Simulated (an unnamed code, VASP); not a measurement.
**Two plane-wave programs on CaF2**

INCAR

```
PREC = Accurate
ENCUT = 600
EDIFF = 1E-6
ISMEAR = 0
SIGMA = 0.05
LREAL = False
LASPH = True
NELM = 120
ALGO = Normal
ISIF = 2
LWAVE = False
LCHARG = False
GGA = PE
NBANDS = 19
GGA_COMPAT = False
```

KPOINTS

```
Automatic mesh
0
Gamma
  8 8 8
```

File POSCAR:

```
CaF2
1.0
    0.0000000000      2.7552183365      2.8378748866
    2.7552183365      0.0000000000      2.8378748866
    2.7552183365      2.7552183365      0.0000000000
Ca F
1 2
Direct
    0.0000000000      0.0000000000      0.0000000000
    0.2500000000      0.2500000000      0.2500000000
    0.7500000000      0.7500000000      0.7500000000
```

Input for the unnamed code:

```yaml
crystal:
  lattice:
    - [0.0, 2.7552183365, 2.8378748866]
    - [2.7552183365, 0.0, 2.8378748866]
    - [2.7552183365, 2.7552183365, 0.0]
  atoms:
    - { symbol: Ca, position: [0.0, 0.0, 0.0] }
    - { symbol: F, position: [0.25, 0.25, 0.25] }
    - { symbol: F, position: [0.75, 0.75, 0.75] }
basis:
  ecutwfc: 420
kpoints:
  mp_grid: { grid: [8, 8, 8] }
hamiltonian:
  xc: pbe
scf:
  occupations: { method: gaussian, width: 0.05 }
output:
  forces: true
  stress: true
  eigenvalues: true
  write_density: true
  write_potential: true
  elf: true
  volumetric_format: npy
```

Change from the starting cell: strain +0.0300 x Voigt [0, 0, 1, 0, 0, 0], atoms carried along.

Alike in both runs: task single point; functional PBE; k mesh 8 × 8 × 8; occupations gaussian, width 0.05 eV; no spin polarisation.

|  | VASP | unnamed code |
| --- | --- | --- |
| version | VASP 6.6.1 | unnamed code |
| potentials or method | VASP PAW PBE potentials, release 64 (Ca_sv, F), cutoff 600 eV | scalar-relativistic, plane waves, PAW |
| valence electrons in the cell | 24 | 24 |

The unnamed code gave:

```
gap on the k mesh at the Fermi level (eV)                     : 6.90
least direct gap on the mesh (eV)                             : 7.14
pressure (GPa)                                                : -2.1
traceless stress, the component that is largest in VASP (GPa) : -2.21
```

**Question.** Which values does VASP return?

**Answer.** gap on the k mesh at the Fermi level (eV): 6.88; least direct gap on the mesh (eV): 7.12; pressure (GPa): -2.0; traceless stress, the component that is largest in VASP (GPa): -2.19.

Cost of the runs:

- unnamed code: 3 s of wall time on 1 thread of an AMD EPYC 7R43 (Zen 3), started by `dft run input.yaml --threads 1 --pin off --max-ram 2560MiB --backend cpu --events-out ev --progress --plain --runs-dir out`.

Each run was timed once on a host shared with other jobs, which can slow it. A time includes anything else that the run computed. The unnamed code was a development build. These times show the scale of the cost.
